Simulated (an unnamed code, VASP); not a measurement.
Given: the input of a run of the unnamed code on LiFeN.

The input input.yaml:

```yaml
crystal:
  lattice:
    - [3.1006003459, 0.0, 0.0]
    - [-1.5503001729, 2.6851986665, 0.0]
    - [0.0, 0.0, 4.145339]
  atoms:
    - { symbol: Fe, position: [0.3333333333, 0.6666666667, 0.5] }
    - { symbol: "N", position: [0.0, 0.0, 0.5] }
    - { symbol: Li, position: [0.0, 0.0, 0.0] }
hamiltonian:
  xc: pbe
  pseudopotentials: { kind: paw }
kpoints:
  mp_grid: { grid: [10, 10, 7] }
scf:
  occupations: { method: fermi_dirac, width: 0.05 }
output:
  forces: true
  stress: true
  eigenvalues: true
```

Potentials or basis: unnamed-code PAW.

Run with:

```bash
$ dft run input.yaml --threads 2 --pin off --max-ram 5632MiB --backend cpu --events-out ev --progress --plain --runs-dir out
```

Task: Translate it to VASP 6.6.1. Potentials there: VASP PAW PBE potentials, release 64 (Fe_sv, N, Li_sv).

Result: As run (the cutoff follows the program's own potentials):

INCAR

```
PREC = Accurate
ENCUT = 880
EDIFF = 1E-6
ISMEAR = -1
SIGMA = 0.05
LREAL = F
LASPH = T
NELM = 120
ALGO = Normal
ISIF = 2
LWAVE = F
LCHARG = F
GGA = PE
NBANDS = 19
GGA_COMPAT = F
```

The input KPOINTS:

```
Automatic mesh
0
Gamma
  10 10 7
```

Contents of POSCAR:

```
LiFeN
1.0
    3.1006003459      0.0000000000      0.0000000000
   -1.5503001729      2.6851986665      0.0000000000
    0.0000000000      0.0000000000      4.1453390000
Fe N Li
1 1 1
Direct
    0.3333333333      0.6666666667      0.5000000000
    0.0000000000      0.0000000000      0.5000000000
    0.0000000000      0.0000000000      0.0000000000
```

Potentials or basis: VASP PAW PBE potentials, release 64 (Fe_sv, N, Li_sv).

The run is started by

```bash
$ cat potpaw_PBE.64/Fe_sv/POTCAR potpaw_PBE.64/N/POTCAR potpaw_PBE.64/Li_sv/POTCAR > POTCAR
$ mpirun -np 1 vasp_std > vasp.out
```

Both were run:

|  | VASP | unnamed code | unnamed code less VASP |
| --- | --- | --- | --- |
| gap on the k mesh at the Fermi level (eV) | none | none | - |
| pressure (GPa) | -1.5 | -1.1 | +0.33 |
| traceless stress, the component that is largest in VASP (GPa) | 0.68 | 0.54 | -0.139 |

A gap of «none» marks a metal or a gap that the smearing closes. The functional is the same, so the differences come from potentials, cutoffs and numerics.

Run times:

- unnamed code: 1.8 s of wall time on 2 threads of an Arm Neoverse V1, started by `dft run input.yaml --threads 2 --pin off --max-ram 5632MiB --backend cpu --events-out ev --progress --plain --runs-dir out`.

Each run was timed once on a shared host, so it is rough. A time includes anything else that the run computed. The unnamed code was a development build.
